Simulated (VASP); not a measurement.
A run of VASP 6.6.1:

The input INCAR:

```
SYSTEM = Si6HCl
  PREC = Accurate
  ENCUT = 400
  EDIFF = 1E-6
  ISMEAR = 0
  SIGMA = 0.03
  LREAL = .False.
  LASPH = .True.
  NELM = 120
  ALGO = Normal
  ISIF = 2
  LWAVE = .False.
  LCHARG = .False.
  LDIPOL = .True.
  IDIPOL = 3
  DIPOL = 0.5 0.5 0.492
  GGA = PE
  NBANDS = 26
  GGA_COMPAT = .False.
  NELMDL = -8
```

KPOINTS

```
regular mesh
0
Gamma
  10 10 1
  0 0 0
```

File POSCAR:

```
Si6HCl
1.0
    3.8678033835      0.0000000000      0.0000000000
   -1.9339016918      3.3496159870      0.0000000000
    0.0000000000      0.0000000000     25.6556085300
Si H Cl
6 1 1
Direct
    0.0000000000      0.0000000000      0.6268650459
    0.3333333333      0.6666666667      0.5967866921
    0.3333333333      0.6666666667      0.5044387605
    0.6666666667      0.3333333333      0.4736255385
    0.6666666667      0.3333333333      0.3815739600
    0.0000000000      0.0000000000      0.3508004900
    0.0000000000      0.0000000000      0.2923337400
    0.0000000000      0.0000000000      0.7077767333
```

Potentials or basis: VASP PAW PBE potentials, release 64 (Si, H, Cl).

Launch:

```console
$ cat potpaw_PBE.64/Si/POTCAR potpaw_PBE.64/H/POTCAR potpaw_PBE.64/Cl/POTCAR > POTCAR
$ mpirun -np 1 vasp_std > vasp.out
```

Hardware: 1 thread of Intel Xeon 8481C, on a shared host.

How long does it take, and how much memory?

Run time: 3.6 min on 1 thread of Intel Xeon 8481C, on a shared host, peak memory 0.38 GiB. Counts: scf iterations 28, k points 14.
